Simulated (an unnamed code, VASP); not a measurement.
# One calculation of Au, two programs

```xyz
1
Lattice="-2.0233 2.0233 1.8906 2.0233 -2.0233 1.8906 2.0233 2.0233 -1.8906" Properties=species:S:1:pos:R:3 pbc="T T T"
Au    0.0000    0.0000    0.0000
```

Alike in both runs: task relaxation of cell and atoms; functional PBE; k mesh 8 × 8 × 8; occupations gaussian, width 0.1 eV; no spin polarisation.

|  | VASP | unnamed code |
| --- | --- | --- |
| version | VASP 6.6.1 | unnamed code |
| potentials or method | VASP PAW PBE potentials, release 64 (Au), cutoff 600 eV | scalar-relativistic, plane waves, PAW |
| valence electrons in the cell | 11 | 19 |

|  | VASP | unnamed code | unnamed code less VASP |
| --- | --- | --- | --- |
| gap on the k mesh at the Fermi level, each at its own relaxed structure (eV) | none | none | - |
| relaxed volume (Å³/atom) | 18.07 | 18.06 | -0.013 |
| relaxed cell length with the largest relative difference (Å) | 2.873 | 2.873 | -0.0003 |

A gap of «none» marks a metal or a gap that the smearing closes. VASP's potentials hold 11 valence electrons a cell and the unnamed code's 19, so a difference there can come from the potentials and not from the codes.

Neither program's run includes spin-orbit coupling. Noted on VASP's run: the volume moved by over 15 %.
